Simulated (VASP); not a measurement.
# AlCo (P4/mmm) in VASP: notebook

Runs on AlCo. Level: PBE. Tasks: single point.

Everything below comes from runs of VASP 6.6.1. Logs are shortened: lines on timing, memory, paths and dates and some standing lists are left out, and cuts for length are marked.

## Step 1: The cell of the first run

It takes space group P4/mmm (No. 123, tetragonal). The conventional cell has a = 2.891 Å, b = 2.891 Å, c = 2.775 Å, α = 90.00°, β = 90.00°, γ = 90.00°. Al (site symmetry 4/mmm) has 8 Co at 2.47 Å and 6 Al at 2.78 to 2.89 Å within 3.3 Å. Within 3.3 Å of Co (site symmetry 4/mmm) lie 8 Al at 2.47 Å and 6 Co at 2.78 to 2.89 Å.

## Step 2: Single point, PBE

Contents of INCAR:

```
SYSTEM = AlCo
ALGO = Fast
EDIFF = 1E-6
ENCUT = 520
GGA = PE
ISIF = 2
ISMEAR = 0
LASPH = .TRUE.
LCHARG = .FALSE.
LREAL = .FALSE.
LWAVE = .FALSE.
NBANDS = 13
NELM = 80
PREC = Accurate
SIGMA = 0.15
```

Contents of KPOINTS:

```
k-points
0
G
  24 24 24
  0 0 0
```

Contents of POSCAR:

```
AlCo
1.0
    2.8909744209      0.0000000000      0.0000000000
    0.0000000000      2.8909744209      0.0000000000
    0.0000000000      0.0000000000      2.7753354441
Al Co
1 1
Direct
    0.0000000000      0.0000000000      0.0000000000
    0.5000000000      0.5000000000      0.5000000000
```

Potentials or basis: VASP PAW PBE potentials, release 64 (Al, Co).

Started as:

```sh
$ cat potpaw_PBE.64/Al/POTCAR potpaw_PBE.64/Co/POTCAR > POTCAR
$ mpirun -np 1 vasp_std > vasp.out
```

OUTCAR:

```text
SYSTEM = AlCo
   EDIFF = 1E-6
   ENCUT = 520
   GGA = PE
   ISIF = 2
   ISMEAR = 0
   LASPH = .TRUE.
   LREAL = .FALSE.
   NELM = 80
   PREC = Accurate

 ion  position               nearest neighbor table
   1  0.000  0.000  0.000-   2 2.47   2 2.47   2 2.47   2 2.47   2 2.47   2 2.47   2 2.47   2 2.47

   2  0.500  0.500  0.500-   1 2.47   1 2.47   1 2.47   1 2.47   1 2.47   1 2.47   1 2.47   1 2.47

  LATTYP: Found a simple tetragonal cell.
 ALAT       =     2.8909744209
 C/A-ratio  =     0.9600000000

  Lattice vectors:

 A1 = (   2.8909744209,   0.0000000000,   0.0000000000)
 A2 = (   0.0000000000,   2.8909744209,   0.0000000000)
 A3 = (   0.0000000000,   0.0000000000,   2.7753354441)

Analysis of symmetry for initial positions (statically):
=====================================================================
 Subroutine PRICEL returns:
 Original cell was already a primitive cell.

 Routine SETGRP: Setting up the symmetry group for a
 simple tetragonal supercell.

 Subroutine GETGRP returns: Found 16 space group operations
 (whereof 16 operations were pure point group operations)
 out of a pool of 16 trial point group operations.

The static configuration has the point symmetry D_4h.

Analysis of symmetry for dynamics (positions and initial velocities):
=====================================================================
 Subroutine PRICEL returns:
 Original cell was already a primitive cell.

 Routine SETGRP: Setting up the symmetry group for a
 simple tetragonal supercell.

 Subroutine GETGRP returns: Found 16 space group operations
 (whereof 16 operations were pure point group operations)
 out of a pool of 16 trial point group operations.

The dynamic configuration has the point symmetry D_4h.

 Subroutine INISYM returns: Found 16 space group operations
 (whereof 16 operations are pure point group operations),
 and found     1 'primitive' translations

----------------------------------------------------------------------------------------

                                     Primitive cell

  volume of cell :      23.1955

  direct lattice vectors                    reciprocal lattice vectors
     2.890974421  0.000000000  0.000000000     0.345904133  0.000000000  0.000000000
     0.000000000  2.890974421  0.000000000     0.000000000  0.345904133  0.000000000
     0.000000000  0.000000000  2.775335444     0.000000000  0.000000000  0.360316805

  length of vectors
     2.890974421  2.890974421  2.775335444     0.345904133  0.345904133  0.360316805

  position of ions in fractional coordinates (direct lattice)
     0.000000000  0.000000000  0.000000000
     0.500000000  0.500000000  0.500000000

  ion indices of the primitive-cell ions
   primitive index   ion index
                 1           1
                 2           2

----------------------------------------------------------------------------------------

 KPOINTS: k-points

Automatic generation of k-mesh.
 Grid dimensions read from file:
 generate k-points for:   24   24   24

 Generating k-lattice:

  Cartesian coordinates                     Fractional coordinates (reciprocal lattice)
     0.014412672  0.000000000  0.000000000     0.041666667  0.000000000  0.000000000
     0.000000000  0.014412672  0.000000000     0.000000000  0.041666667  0.000000000
     0.000000000  0.000000000  0.015013200     0.000000000  0.000000000  0.041666667

  Length of vectors
     0.014412672  0.014412672  0.015013200

  Shift w.r.t. Gamma in fractional coordinates (k-lattice)
     0.000000000  0.000000000  0.000000000

 Subroutine IBZKPT returns following result:
 ===========================================

 Found   1183 irreducible k-points:

 Following reciprocal coordinates:
            Coordinates               Weight
  0.000000  0.000000  0.000000      1.000000
  0.041667  0.000000  0.000000      4.000000
  0.083333  0.000000  0.000000      4.000000
  0.125000  0.000000  0.000000      4.000000
  0.166667  0.000000  0.000000      4.000000
  0.208333  0.000000  0.000000      4.000000
[... 16 lines left out ...]
  0.416667  0.041667  0.000000      8.000000
  0.458333  0.041667  0.000000      8.000000
 [... further k-points ...]
   k-points           NKPTS =   1183   k-points in BZ     NKDIM =   1183   number of bands    NBANDS=     13
   number of dos      NEDOS =    301   number of ions     NIONS =      2
   total plane-waves  NPLWV =  13824
   dimension x,y,z NGX =    24 NGY =   24 NGZ =   24
   dimension x,y,z NGXF=    48 NGYF=   48 NGZF=   48
   ions per type =               1   1
   NGX,Y,Z   is equivalent  to a cutoff of  13.80, 13.80, 14.38 a.u.
   NGXF,Y,Z  is equivalent  to a cutoff of  27.60, 27.60, 28.75 a.u.
 SYSTEM =  AlCo
   PREC   = accura    normal or accurate (medium, high low for compatibility)
   ISTART =      0    job   : 0-new  1-cont  2-samecut
   ICHARG =      2    charge: 1-file 2-atom 10-const
   ISPIN  =      1    spin polarized calculation?
   LNONCOLLINEAR =      F non collinear calculations
   LSORBIT =      F    spin-orbit coupling
   LASPH  =      T    aspherical Exc in radial PAW
   ENCUT  =  520.0 eV  38.22 Ry    6.18 a.u.   5.38  5.38  5.16*2*pi/ulx,y,z
   NELM   =     80;   NELMIN=  2; NELMDL= -5     # of ELM steps
   EDIFF  = 0.1E-05   stopping-criterion for ELM
   LREAL  =      F    real-space projection
   EDIFFG = 0.1E-04   stopping-criterion for IOM
   NSW    =      0    number of steps for IOM
   IBRION =     -1    ionic relax: 0-MD 1-quasi-New 2-CG
   NFREE  =      0    steps in history (QN), initial steepest desc. (CG)
   ISIF   =      2    stress and relaxation
   ISYM   =      2    0-nonsym 1-usesym 2-fastsym
   POTIM  = 0.5000    time-step for ionic-motion
   TEBEG  =    0.0;   TEEND  =   0.0 temperature during run
   PSTRESS=    0.0 pullay stress
   NELECT =      12.0000    total number of electrons
   NUPDOWN=      -1.0000    fix difference up-down
   EMIN   =  10.00;   EMAX   =-10.00  energy-range for DOS
   EFERMI =   0.00;   METHOD = LEGACY
   ISMEAR =     0;   SIGMA  =   0.15  broadening in eV -4-tet -1-fermi 0-gaus
   EFERMI_NEDOS =   21; number of points for ismear=-14 and -15
   IALGO  =     68    algorithm
   IMIX   =      4    mixing-type and parameters
     AMIX     =   0.40;   BMIX     =  1.00
     AMIX_MAG =   1.60;   BMIX_MAG =  1.00
  volume/ion in A,a.u.               =      11.60        78.27
  Fermi-wavevector in a.u.,A,eV,Ry     =   1.314218  2.483511 23.499543  1.727168
  Thomas-Fermi vector in A             =   2.444486
   LORBIT       =      0    0 simple, 1 ext, 2 COOP (PROOUT), +10 PAW based schemes
   GGA     = PE    functional components
   LHFCALC =     F    Hartree Fock is set to
   AEXX    =    0.0000 exact exchange contribution
   IVDW    =     0    specifies the selected vdW correction
   LEPSILON=     F    determine dielectric tensor
   LRPA    =     F    only Hartree local field effects (RPA)
 non-spin polarized calculation
 RMM-DIIS sequential band-by-band and
 Gauss-broadening in eV      SIGMA  =   0.15
  energy-cutoff  :      520.00
  volume of cell :       23.20
 maximum number of plane-waves:       641
 NGX is ok and might be reduce to    24

 number of electron      12.0000005 magnetization

 Free energy of the ion-electron system (eV)
  ---------------------------------------------------
  ext. energy  EPLUGINS =         0.00000000
  ---------------------------------------------------
  free energy    TOTEN  =       -11.97849403 eV

  energy without entropy =      -11.96740700  energy(sigma->0) =      -11.97295051

 E-fermi :  10.5073     XC(G=0): -12.2552

 val. band max:       10.5041923782   @ k =   0.5000   0.0833   0.3750
 cond. band min:      10.5075571529   @ k =   0.3750   0.2500   0.5000
 fundamental gap:      0.0033647746
 Fermi energy:        10.5073206923

 k-point     1 :       0.0000    0.0000    0.0000
  band No.  band energies     occupation
      1      -0.5151      2.00000
      2       7.5613      2.00000
      3       7.6358      2.00000
      4       9.6073      2.00000
      5       9.7708      2.00000
      6       9.7708      2.00000
      7      16.0121      0.00000
      8      16.0121      0.00000
      9      17.5222      0.00000
     10      19.1242      0.00000
     11      19.3486      0.00000
     12      25.7355      0.00000
     13      31.5382      0.00000

 k-point     2 :       0.0417    0.0000    0.0000
  band No.  band energies     occupation
      1      -0.4831      2.00000
      2       7.5600      2.00000
      3       7.6410      2.00000
      4       9.5889      2.00000
      5       9.7562      2.00000
      6       9.7725      2.00000
      7      15.6812      0.00000
      8      16.0588      0.00000
      9      17.5649      0.00000
     10      19.2379      0.00000
     11      19.5549      0.00000
     12      25.8220      0.00000
     13      31.0639      0.00000

 k-point     3 :       0.0833    0.0000    0.0000
  band No.  band energies     occupation
      1      -0.3872      2.00000
      2       7.5490      2.00000
      3       7.6600      2.00000
      4       9.5357      2.00000
      5       9.7137      2.00000
      6       9.7773      2.00000
      7      14.9440      0.00000
      8      16.1966      0.00000
      9      17.6916      0.00000
     10      19.2501      0.00000
     11      20.2417      0.00000
     12      26.0893      0.00000
     13      30.1458      0.00000
[... 305 lines left out ...]
 k-point    23 :       0.4167    0.0417    0.0000
  band No.  band energies     occupation
      1       2.5501      2.00000
      2       5.0621      2.00000
      3       8.1301      2.00000
      4       8.7667      2.00000
      5       9.0786      2.00000
      6       9.8492      2.00000
      7      10.6828      0.09797
      8      18.5317      0.00000
      9      19.8494      0.00000
     10      21.0931      0.00000
     11      22.5987      0.00000
     12      24.0168      0.00000
     13      25.0616      0.00000

 k-point    24 :       0.4583    0.0417    0.0000
  band No.  band energies     occupation
      1       3.1313      2.00000
      2       4.4287      2.00000
      3       8.1611      2.00000
      4       8.7303      2.00000
      5       9.0463      2.00000
      6       9.8542      2.00000
      7      10.6205      0.28587
      8      18.6667      0.00000
      9      20.1705      0.00000
     10      21.6958      0.00000
     11      22.0119      0.00000
     12      23.2968      0.00000
     13      25.4638      0.00000

 [... further k-points ...]

------------------------ aborting loop because EDIFF is reached ----------------------------------------

  FORCE on cell =-STRESS in cart. coord.  units (eV):
  Direction    XX          YY          ZZ          XY          YZ          ZX
  --------------------------------------------------------------------------------------
  -------------------------------------------------------------------------------------
  Total       -0.3827923     -0.3827923      0.7447221      0.0000000      0.0000000      0.0000000
  in kB      -26.4405106    -26.4405106     51.4399870      0.0000000      0.0000000      0.0000000
  external PRESSURE =      -0.4803447 kB  Pullay stress =       0.0000000 kB

 VOLUME and BASIS-vectors are now :
 -----------------------------------------------------------------------------
  energy-cutoff  :      520.00
  volume of cell :       23.20
      direct lattice vectors                 reciprocal lattice vectors
     2.890974421  0.000000000  0.000000000     0.345904133  0.000000000  0.000000000
     0.000000000  2.890974421  0.000000000     0.000000000  0.345904133  0.000000000
     0.000000000  0.000000000  2.775335444     0.000000000  0.000000000  0.360316805

 POSITION                                       TOTAL-FORCE (eV/Angst)
 -----------------------------------------------------------------------------------
      0.00000      0.00000      0.00000         0.000000      0.000000      0.000000
      1.44549      1.44549      1.38767         0.000000      0.000000      0.000000
 -----------------------------------------------------------------------------------
    total drift:                                0.000000     -0.000000     -0.000000

  FREE ENERGIE OF THE ION-ELECTRON SYSTEM (eV)
  ---------------------------------------------------
  free  energy   TOTEN  =       -11.9784940260 eV

  energy  without entropy=      -11.9674070011  energy(sigma->0) =      -11.97295051
```

Wall time 4.2 min (1 thread of AMD EPYC 9R45 (Zen 5), shared host); peak memory 0.43 GiB.

What came out:

```yaml
Free_energy: -11.9785 eV
Pressure: 0.0 GPa
Band_gap_on_the_k_mesh: zero (bands 6 and 7 overlap by 2.67 eV)
```

Levels at points of the mesh, in eV from the Fermi level:
| k point | band 3 | band 4 | band 5 | band 6 | band 7 | band 8 | band 9 | band 10 |
| --- | --- | --- | --- | --- | --- | --- | --- | --- |
| (0.00, 0.00, 0.00) | -2.87 | -0.90 | -0.74 | -0.74 | 5.50 | 5.50 | 7.01 | 8.62 |
| (0.50, 0.00, 0.00) | -2.34 | -1.78 | -1.47 | -0.64 | 0.10 | 8.39 | 10.14 | 11.12 |
| (0.50, 0.50, 0.00) | -2.82 | -2.82 | -1.31 | -1.31 | -0.28 | 2.20 | 3.23 | 13.48 |
| (0.00, 0.00, 0.50) | -2.28 | -1.75 | -1.75 | -0.76 | 0.47 | 8.45 | 10.27 | 10.27 |
| (0.50, 0.00, 0.50) | -2.66 | -2.41 | -1.54 | -1.51 | -0.16 | 2.61 | 3.60 | 12.44 |
| (0.50, 0.50, 0.50) | -3.88 | -0.24 | -0.08 | 2.39 | 2.39 | 2.54 | 4.14 | 5.03 |

Caveat: the run has no spin polarisation. Spin polarisation is off, so any magnetic state and its effect on volume and gap are missing.

## Step 3: Single point, PBE

This run uses another cell than the first one, of the same volume but with other edges.

Contents of INCAR:

```
SYSTEM = AlCo
PREC = Accurate ; ENCUT = 520
EDIFF = 1E-6 ; ISMEAR = 0
SIGMA = 0.15 ; LREAL = .FALSE.
LASPH = .TRUE. ; NELM = 60
ALGO = Fast ; ISIF = 2
LWAVE = .FALSE. ; LCHARG = .TRUE.
GGA = PE ; LELF = .TRUE.
LVHAR = .TRUE. ; NBANDS = 13
```

Contents of KPOINTS:

```
Automatic mesh
0
G
  24 24 24
  0 0 0
```

Contents of POSCAR:

```
AlCo
1.0
    2.8058959384      0.0000000000      0.0000000000
    0.0000000000      2.8058959384      0.0000000000
    0.0000000000      0.0000000000      2.9461907353
Al Co
1 1
Direct
    0.0000000000      0.0000000000      0.0000000000
    0.5000000000      0.5000000000      0.5000000000
```

Potentials or basis: VASP PAW PBE potentials, release 64 (Al, Co).

Started as:

```sh
$ cat potpaw_PBE.64/Al/POTCAR potpaw_PBE.64/Co/POTCAR > POTCAR
$ mpirun -np 1 vasp_std > vasp.out
```

Run time: 4.4 min. Hardware: 1 thread of AMD EPYC 9R45 (Zen 5), shared host; peak memory 0.43 GiB.

It converged, with:

```yaml
Free_energy: -11.9780 eV
Pressure: 0.0 GPa
Band_gap_on_the_k_mesh: zero (bands 6 and 7 overlap by 2.61 eV)
```

Stress tensor (GPa, compression positive):
```
 2.05  0.00  0.00
 0.00  2.05  0.00
 0.00  0.00 -3.95
```

Levels at points of the mesh, in eV from the Fermi level:
```tsv
k point	band 2	band 3	band 4	band 5	band 6	band 7	band 8	band 9	band 10	band 11
(0.00, 0.00, 0.00)	-2.91	-2.83	-0.81	-0.81	-0.64	4.89	6.63	6.63	8.54	8.97
(0.50, 0.00, 0.00)	-6.48	-2.26	-1.85	-1.51	-0.68	0.40	8.41	9.67	10.96	11.28
(0.50, 0.50, 0.00)	-2.90	-2.37	-2.37	-1.58	-1.58	-0.06	2.80	3.81	12.03	15.10
(0.00, 0.00, 0.50)	-6.64	-2.34	-1.53	-1.53	-0.56	-0.03	8.48	11.14	11.14	11.83
(0.50, 0.00, 0.50)	-3.00	-2.85	-2.56	-1.35	-1.31	-0.22	2.38	3.37	13.23	15.98
(0.50, 0.50, 0.50)	-3.85	-3.84	-0.21	-0.03	2.36	2.53	2.53	4.18	5.20	5.20
```

Caveat: the run has no spin polarisation.
